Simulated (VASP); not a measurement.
Crystal: CsCl (CsCl type).

```xyz
2
Lattice="4.2000 0.0000 0.0000 0.0000 4.2000 0.0000 0.0000 0.0000 4.2000" Properties=species:S:1:pos:R:3 pbc="T T T"
Cs    0.0000    0.0000    0.0000
Cl    2.1000    2.1000    2.1000
```

Base run:

```yaml
Program: VASP 6.6.1
Functional: PBE
Potentials_or_basis: VASP PAW PBE potentials, release 64 (Cs_sv, Cl)
Cutoff: 500 eV
k_mesh: 6 × 6 × 6
Occupations: fermi-dirac, width 0.02 eV
Spin: no spin polarisation
```

Its results: band gap on the k mesh 5.02 eV; pressure 0.1 GPa.

Question: The run is repeated on the same cell with these changes: functional from PBE to r2SCAN; cutoff from 500 eV to 550 eV. What comes out?

Answer: Band gap on the k mesh 5.79 eV; pressure -0.7 GPa.

Caveats: spin-orbit coupling is left out, which moves the levels of the heavy elements; the PAW data sets were made with another functional, which shifts forces and pressure a little (at least some runs).

A k mesh can miss the band edges.

Wall times with 2 atoms in the input: PBE single point, 6.2 s; r2SCAN single point, 22 s. They ran on one MPI rank of Intel Xeon 6975P-C (Granite Rapids). Launch command: `mpirun -np 1 vasp_std > vasp.out`. Each time covers all that its run computed. The hosts were shared, so the times are rough.
